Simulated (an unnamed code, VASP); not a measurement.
# Two plane-wave programs on TiC

INCAR

```
SYSTEM = TiC
PREC     = Accurate       ! precision mode
ENCUT    = 520            ! plane-wave cutoff, eV
EDIFF    = 1E-8           ! SCF threshold, eV
ISMEAR   = -1             ! smearing method
SIGMA    = 0.03           ! smearing width, eV
LREAL    = .FALSE.        ! projectors in reciprocal space
LASPH    = .TRUE.         ! aspherical terms in the spheres
NELM     = 60             ! most SCF steps
ALGO     = Normal         ! electronic algorithm
ISIF     = 2              ! what is computed and relaxed
LWAVE    = .FALSE.        ! write WAVECAR
LCHARG   = .FALSE.        ! write CHGCAR
GGA      = PS             ! functional
LEFG     = .TRUE.       
NBANDS   = 15             ! bands
```

The input KPOINTS:

```
Automatic mesh
0
G
  14 14 14
  0 0 0
```

File POSCAR:

```
TiC
1.0
   -0.0216400000      2.1531800000      2.1531800000
    2.1531800000     -0.0216400000      2.1531800000
    2.1531800000      2.1531800000     -0.0216400000
Ti C
1 1
Direct
    0.0000000000      0.0000000000      0.0000000000
    0.5000000000      0.5000000000      0.5000000000
```

Input for the unnamed code:

```yaml
crystal:
  lattice:
    - [-0.02164, 2.15318, 2.15318]
    - [2.15318, -0.02164, 2.15318]
    - [2.15318, 2.15318, -0.02164]
  atoms:
    - { symbol: Ti, position: [0.0, 0.0, 0.0] }
    - { symbol: C, position: [0.5, 0.5, 0.5] }
kpoints:
  mp_grid: { grid: [14, 14, 14] }
scf:
  occupations: { method: fermi_dirac, width: 0.03 }
hamiltonian:
  xc: pbesol
  pseudopotentials: { kind: paw }
output:
  forces: true
  stress: true
  eigenvalues: true
  efg: { contact_densities: true }
```

Change from the starting cell: equal xy, yz and zx shear strains of -1 %, PAW files.

Alike in both runs: task electric field gradients; functional PBEsol; k mesh 14 × 14 × 14; occupations fermi-dirac, width 0.03 eV; no spin polarisation.

```csv
,VASP,unnamed code
version,VASP 6.6.1,unnamed code
potentials or method,"VASP PAW PBE potentials, release 64 (Ti_sv, C)","PAW with the unnamed code's default frozen-core files, scalar-relativistic"
plane-wave cutoff (eV),520,420
valence electrons in the cell,16,16
```

|  | VASP | unnamed code | unnamed code less VASP |
| --- | --- | --- | --- |
| pressure (GPa) | -5.9 | -6.1 | -0.28 |
| traceless stress, the component that is largest in VASP (GPa) | 1.67 | 1.67 | +0.007 |
| size of Vzz on the site where it differs most (V/Å²) | 0.4 | 0.5 | +0.12 |

VASP's potentials were made for PBE, not for PBEsol.

Run times:

- unnamed code: 6.5 s of wall time on 1 thread of an Arm Neoverse V2, started by `dft run input.yaml --threads 1 --pin off --max-ram 3072MiB --backend cpu --events-out ev --progress --plain --runs-dir out`.

Each time is that of a single run on a host shared with other jobs, which can slow it. A run may also have computed things that aren't shown. The unnamed code was a development build. These times show the scale of the cost.
